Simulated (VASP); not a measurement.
# Al5Ga3As8: relaxation of volume and atoms at fixed shape with PBEsol

The system is Al5Ga3As8.

```xyz
64
Lattice="11.3375 0.0000 0.0000 0.0000 11.3375 0.0000 0.0000 0.0000 11.3375" Properties=species:S:1:pos:R:3 pbc="T T T"
Al    0.0061   11.3357   11.3226
Al    0.0178   11.3261    5.6514
Al   11.3361    5.6609    5.6746
Al    5.6583    0.0339   11.3232
Al    5.6561    0.0037    5.6726
Al    2.8436    2.8727   11.3240
Al    2.8137    2.8362    5.6320
Al    2.8477    8.4780   11.3087
Al    2.8551    8.4932    5.6958
Al    8.5157    2.8334    0.0087
Al    8.5193    2.8304    5.6780
Al    8.4943    8.4983   11.3369
Al    8.5393    8.5093    5.6484
Al    2.8360   11.3289    8.4980
Al    2.8269    5.6866    2.8521
Al    2.8521    5.7052    8.4953
Al    8.4912    0.0286    8.5208
Al    8.4929    5.6628    2.8055
Al    8.5240    5.6693    8.5018
Al    5.6552    2.8496    2.8305
Ga    0.0267    5.6473    0.0158
Ga    5.6885    5.6598   11.3236
Ga    5.6843    5.6663    5.6745
Ga    2.8059    0.0060    2.8604
Ga    8.4998   11.3216    2.8385
Ga    0.0007    2.8326    2.8596
Ga   11.3173    2.8304    8.5091
Ga    0.0053    8.5153    2.8335
Ga    0.0075    8.5278    8.5257
Ga    5.6798    2.8257    8.5203
Ga    5.6221    8.5222    2.8037
Ga    5.6697    8.5071    8.4756
As    1.4481    1.4448    1.4083
As    1.4425    1.4318    7.0839
As    1.3868    7.0620    1.4147
As    1.4152    7.0920    7.0657
As    7.0774    1.4322    1.4252
As    7.0727    1.4012    7.0760
As    7.0792    7.0706    1.4181
As    7.0797    7.0948    7.1096
As    4.2460    4.2646    1.4216
As    4.2577    4.2590    7.0694
As    4.2331    9.9143    1.4339
As    4.3035    9.9141    7.0886
As    9.8965    4.2534    1.4544
As    9.9148    4.2384    7.1197
As    9.8869    9.9259    1.4307
As    9.9095    9.9074    7.1023
As    4.2758    1.4144    4.2519
As    4.2837    1.4409    9.9291
As    4.2855    7.0808    4.2443
As    4.2339    7.0848    9.9485
As    9.9070    1.4307    4.2360
As    9.9130    1.4131    9.9324
As    9.9455    7.0864    4.2740
As    9.9371    7.0646    9.9017
As    1.4117    4.2244    4.2360
As    1.4313    4.2626    9.9093
As    1.4554    9.9083    4.2856
As    1.3894    9.9373    9.8849
As    7.0653    4.2589    4.2414
As    7.0855    4.2651    9.9171
As    7.0576    9.9095    4.2563
As    7.0921    9.9255    9.9080
```

* Program: VASP 6.6.1
* Task: relaxation of volume and atoms at fixed shape
* Functional: PBEsol
* Potentials or basis: VASP PAW PBE potentials, release 64 (Al, Ga_d, As)
* Cutoff: 600 eV
* k mesh: 1 × 1 × 1, shifted
* Occupations: fermi-dirac, width 0.05 eV
* Spin: no spin polarisation
* Dipole correction: no
* Further INCAR settings: LREAL = Auto; ALGO = Normal; EDIFF = 1e-06; ISYM = 0; IBRION = 2; EDIFFG = -0.03; NSW = 100; ISIF = 8

```yaml
Relaxed_volume: 22.85 Å³/atom
Relaxed_cell: a = 11.351 Å, b = 11.351 Å, c = 11.351 Å, α = 90.00°, β = 90.00°, γ = 90.00°
Space_group_after_relaxing_to_0.1_Å: P1 (No. 1)
Energy_gained_by_relaxing: 4.8 meV/atom
Ionic_steps: 11
Pressure_after_relaxing: 0.0 GPa
Largest_force_after_relaxing: 0.021 eV/Å
Band_gap_on_the_k_mesh: 1.76 eV
```

Forces in eV/Å, atoms in the order of the input:
```
Al   0.001  0.010 -0.008
Al  -0.004  0.005  0.002
Al   0.007  0.009  0.003
Al   0.004 -0.002  0.003
Al  -0.007  0.003  0.007
Al  -0.011 -0.005  0.008
Al   0.002 -0.001 -0.004
Al   0.002  0.001  0.005
Al  -0.004  0.002  0.004
Al   0.005  0.003 -0.003
Al  -0.009  0.003  0.002
Al  -0.002 -0.003 -0.008
Al  -0.011 -0.001  0.010
Al   0.002 -0.006 -0.004
Al   0.005 -0.009 -0.003
Al  -0.010 -0.009  0.007
Al   0.004 -0.003 -0.005
Al   0.008 -0.013 -0.011
Al   0.002  0.005  0.000
Al   0.005 -0.008  0.005
Ga  -0.007  0.007 -0.004
Ga  -0.003 -0.003  0.005
Ga  -0.014  0.010 -0.006
Ga   0.017  0.004 -0.008
Ga   0.003  0.008  0.000
Ga   0.009  0.011 -0.013
Ga   0.002  0.011  0.000
Ga   0.007 -0.006 -0.001
Ga   0.005 -0.009 -0.006
Ga  -0.002 -0.003  0.000
Ga   0.014 -0.002  0.016
Ga  -0.006  0.001 -0.012
As  -0.003  0.009  0.011
As  -0.002 -0.004  0.006
As   0.014 -0.012  0.002
As   0.004  0.005 -0.006
As   0.006  0.009 -0.004
As  -0.001 -0.005 -0.003
As  -0.003 -0.014  0.005
As  -0.010  0.003  0.004
As   0.010 -0.004  0.000
As  -0.002 -0.004 -0.001
As   0.019 -0.001  0.004
As  -0.004 -0.001 -0.010
As  -0.002  0.001 -0.011
As  -0.001  0.009 -0.003
As   0.001 -0.001 -0.006
As   0.001  0.004  0.003
As   0.004  0.001  0.003
As   0.002 -0.013 -0.001
As  -0.015 -0.002  0.004
As   0.003  0.006  0.003
As  -0.005  0.017  0.006
As  -0.015  0.008 -0.006
As  -0.005 -0.007 -0.002
As  -0.015 -0.007 -0.005
As   0.008  0.006 -0.001
As  -0.002  0.002  0.010
As   0.002 -0.008  0.007
As   0.009 -0.012 -0.003
As  -0.004 -0.005  0.004
As   0.001 -0.001  0.015
As  -0.004  0.014  0.011
As  -0.003  0.000 -0.015
```

The path:
```tsv
step	energy change (eV)	largest force (eV/Å)	pressure (GPa)	volume (Å³)
1	0.0000	0.7070	0.33	1457.30
2	-0.2702	0.1496	-0.21	1467.17
3	-0.2763	0.1251	-0.29	1468.92
4	-0.2924	0.1049	0.12	1460.36
5	-0.2924	0.1048	0.13	1460.30
6	-0.2990	0.0695	0.04	1461.90
7	-0.3011	0.0637	-0.02	1463.24
8	-0.3043	0.0438	-0.01	1463.04
9	-0.3058	0.0437	0.00	1462.82
10	-0.3059	0.0476	0.00	1462.78
11	-0.3076	0.0215	0.01	1462.67
```

Final structure:
```xyz
64
Lattice="11.3514 0.0000 0.0000 0.0000 11.3514 0.0000 0.0000 0.0000 11.3514" Properties=species:S:1:pos:R:3 pbc="T T T"
Al    0.0010   11.3504    0.0071
Al    0.0035   11.3489    5.6767
Al    0.0009    5.6722    5.6775
Al    5.6737    0.0031    0.0023
Al    5.6769   11.3501    5.6718
Al    2.8427    2.8467   11.3501
Al    2.8389    2.8393    5.6724
Al    2.8319    8.5137   11.3478
Al    2.8486    8.5142    5.6780
Al    8.5153    2.8365    0.0036
Al    8.5168    2.8372    5.6749
Al    8.5168    8.5144    0.0030
Al    8.5174    8.5165    5.6691
Al    2.8417    0.0056    8.5144
Al    2.8348    5.6815    2.8392
Al    2.8422    5.6831    8.5101
Al    8.5124    0.0043    8.5166
Al    8.5125    5.6863    2.8410
Al    8.5197    5.6747    8.5163
Al    5.6729    2.8444    2.8372
Ga    0.0036    5.6703    0.0040
Ga    5.6789    5.6796   11.3471
Ga    5.6869    5.6787    5.6794
Ga    2.8293    0.0030    2.8407
Ga    8.5103   11.3476    2.8392
Ga   11.3477    2.8312    2.8379
Ga    0.0030    2.8356    8.5179
Ga   11.3513    8.5200    2.8387
Ga   11.3510    8.5158    8.5159
Ga    5.6788    2.8470    8.5095
Ga    5.6663    8.5175    2.8270
Ga    5.6837    8.5113    8.5181
As    1.4232    1.4226    1.4168
As    1.4224    1.4223    7.0934
As    1.4140    7.0989    1.4187
As    1.4193    7.0989    7.0925
As    7.0955    1.4184    1.4232
As    7.0955    1.4212    7.0923
As    7.0925    7.0987    1.4148
As    7.1034    7.0972    7.0952
As    4.2561    4.2682    1.4163
As    4.2596    4.2623    7.0893
As    4.2426    9.9388    1.4168
As    4.2633    9.9334    7.1004
As    9.9309    4.2590    1.4232
As    9.9353    4.2514    7.0971
As    9.9302    9.9351    1.4246
As    9.9293    9.9341    7.0958
As    4.2540    1.4178    4.2547
As    4.2599    1.4279    9.9315
As    4.2649    7.0936    4.2586
As    4.2602    7.0967    9.9339
As    9.9305    1.4107    4.2557
As    9.9360    1.4186    9.9372
As    9.9382    7.0977    4.2587
As    9.9396    7.0942    9.9386
As    1.4171    4.2544    4.2550
As    1.4219    4.2601    9.9294
As    1.4246    9.9316    4.2579
As    1.4183    9.9385    9.9311
As    7.0997    4.2597    4.2585
As    7.0973    4.2586    9.9338
As    7.0925    9.9282    4.2498
As    7.0978    9.9344    9.9387
```

Levels at points of the mesh, in eV from the valence-band top:
```
           k point  band 186  band 187  band 188  band 189  band 190  band 191
(0.25, 0.25, 0.25)     -0.37      0.00      0.00      1.76      1.82      1.92
```

It took 23 min on 1 × NVIDIA H100 80GB with 1 thread of AMD EPYC 7R13 Processor (Zen 3), with other jobs on the host, peak memory 2.8 GiB.

Caveat: the PAW data sets were made with another functional, which shifts forces and pressure a little; a shifted mesh leaves out Γ, where band edges can lie. A k mesh can miss the band edges.
